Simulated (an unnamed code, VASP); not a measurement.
Te2Mo: VASP beside the unnamed code

File POSCAR:

```
Te2Mo
1.0
    3.5613614769      0.0000000000      0.0000000000
   -1.7806807384      3.0842295110      0.0000000000
    0.0000000000      0.0000000000     31.5341825584
Mo Te
1 2
Direct
    0.3333333333      0.6666666667      0.2854045759
    0.6666666667      0.3333333333      0.3421377290
    0.6666666667      0.3333333333      0.2286714228
```

The input INCAR.step1:

```
SYSTEM = Te2Mo
PREC = Accurate
ENCUT = 520
ISMEAR = 0
SIGMA = 0.01
LREAL = .False.
LASPH = .True.
NELM = 80
LDIPOL = .True.
IDIPOL = 3
DIPOL = 0.5 0.5 0.285
NBANDS = 20
GGA = PE
ALGO = Normal
EDIFF = 1E-4
LWAVE = .True.
LCHARG = .False.
```

Contents of INCAR.step2:

```
SYSTEM = Te2Mo
PREC = Accurate
ENCUT = 520
EDIFF = 1E-7
ISMEAR = 0
SIGMA = 0.01
LREAL = .False.
LASPH = .True.
NELM = 80
ALGO = Normal
ISIF = 2
LWAVE = .False.
LCHARG = .False.
LDIPOL = .True.
IDIPOL = 3
DIPOL = 0.5 0.5 0.285
METAGGA = R2SCAN
LMIXTAU = .True.
NBANDS = 20
ISTART = 1
```

File KPOINTS:

```
Automatic mesh
0
Gamma
  6 6 1
  0 0 0
```

Input for the unnamed code:

```yaml
crystal:
  lattice:
    - [3.5613614769, 0.0, 0.0]
    - [-1.7806807384, 3.084229511, 0.0]
    - [0.0, 0.0, 31.5341825584]
  atoms:
    - { symbol: Mo, position: [0.3333333333, 0.6666666667, 0.2854045759] }
    - { symbol: Te, position: [0.6666666667, 0.3333333333, 0.342137729] }
    - { symbol: Te, position: [0.6666666667, 0.3333333333, 0.2286714228] }
  periodic: [true, true, false]
kpoints:
  mp_grid: { grid: [6, 6, 1] }
hamiltonian:
  xc: r2scan
scf:
  occupations: { method: fixed }
output:
  optics:
    e_range: [0, 12]
    de: 0.05
    sigma: 0.1
    bands: { spectra_wanted_up_to: 12 }
```

Alike in both runs: task single point; functional r2SCAN; k mesh 6 × 6 × 1; no spin polarisation.

```csv
,VASP,unnamed code
version,VASP 6.6.1,unnamed code
potentials or method,"VASP PAW PBE potentials, release 64 (Mo_sv, Te)","plane waves, PAW"
plane-wave cutoff (eV),520,500
occupations,"gaussian, width 0.01 eV",fixed
valence electrons in the cell,26,46
```

|  | VASP | unnamed code | unnamed code less VASP |
| --- | --- | --- | --- |
| gap on the k mesh at the Fermi level (eV) | 1.12 | 1.12 | -0.002 |

VASP's potentials were made for PBE, not for r2SCAN. VASP's potentials hold 26 valence electrons a cell and the unnamed code's 46, so a difference there can come from the potentials and not from the codes.

Neither program's run includes spin-orbit coupling.

Cost of the runs:

- unnamed code: 45 s of wall time on 4 threads of an Arm Neoverse V1, started by `dft run input.yaml --threads 4 --pin off --max-ram 5529MiB --backend cpu --events-out ev --progress --plain --runs-dir out`.

Each run was timed once on a shared host, so it is rough. A time includes anything else that the run computed. The unnamed code was a development build.
